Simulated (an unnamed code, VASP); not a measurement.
**HfTiTe2S2 in VASP and in the unnamed code**

```
Ti Te Hf S
1.0
     3.65272    0.00000    0.00000
    -1.82636    3.16335    0.00000
     0.00000    0.00000   23.99473
Ti Te Hf S
1 2 1 2
Direct
  0.00000 0.00000 0.26222
  0.33333 0.66667 0.33690
  0.33333 0.66667 0.18754
  0.66667 0.66667 0.54926
  0.00000 0.33333 0.60991
  0.33333 0.00000 0.48860
```

Alike in both runs: task single point; functional PBE; dispersion D3(BJ); k mesh 9 × 9 × 1; occupations gaussian, width 0.05 eV; no spin polarisation.

|  | VASP | unnamed code |
| --- | --- | --- |
| version | VASP 6.6.1 | unnamed code |
| potentials or method | VASP PAW PBE potentials, release 64 (Ti_sv, Te, Hf_pv, S), cutoff 400 eV | scalar-relativistic, plane waves, PAW |
| valence electrons in the cell | 46 | 82 |

```tsv
	VASP	unnamed code	unnamed code less VASP
gap on the k mesh at the Fermi level (eV)	none	none	-
rms of the force components (eV/Å)	0.096	0.077	-0.0190
```

Atom by atom the forces differ by 0.022 eV/Å (rms over components). A gap of «none» marks a metal or a gap that the smearing closes. VASP's potentials hold 46 valence electrons a cell and the unnamed code's 82, so a difference there can come from the potentials and not from the codes.

Neither program's run includes spin-orbit coupling.

How long it took:

- unnamed code: 45 s of wall time on 1 thread of an Arm Neoverse V2, started by `dft run input.yaml --threads 1 --pin off --max-ram 3072MiB --backend cpu --events-out ev --progress --plain --runs-dir out`.

Each run was timed once on a shared host, so it is rough. A time includes anything else that the run computed. The unnamed code was a development build.
